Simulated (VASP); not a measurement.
A run of VASP 6.6.1:

INCAR

```
PREC = Accurate
ENCUT = 400
EDIFF = 1E-8
ISMEAR = -1
SIGMA = 0.05
LREAL = F
LASPH = T
NELM = 120
ALGO = Normal
ISIF = 2
LWAVE = F
LCHARG = F
GGA = PE
LEFG = T
NBANDS = 16
GGA_COMPAT = F
```

File KPOINTS:

```
Automatic mesh
0
Gamma
  11 11 11
```

POSCAR

```
GaAs
1.0
    0.0282685000      2.8409842500      2.8409842500
    2.8409842500      0.0282685000      2.8409842500
    2.8409842500      2.8409842500      0.0282685000
Ga As
1 1
Direct
    0.0000000000      0.0000000000      0.0000000000
    0.7500000000      0.7500000000      0.7500000000
```

Potentials or basis: VASP PAW PBE potentials, release 64 (Ga_d, As).

The run is started by

```console
$ cat potpaw_PBE.64/Ga_d/POTCAR potpaw_PBE.64/As/POTCAR > POTCAR
$ mpirun -np 1 vasp_std > vasp.out
```

Hardware: 1 thread of Intel(R) Xeon(R) Platinum 8559C (Emerald Rapids), with other jobs on the host.

**Question.** How long does it take, and how much memory?

**Answer.** Wall time 48 s on 1 thread of Intel(R) Xeon(R) Platinum 8559C (Emerald Rapids), on a shared host, peak memory 0.21 GiB. Counts: scf iterations 16, k points 146.
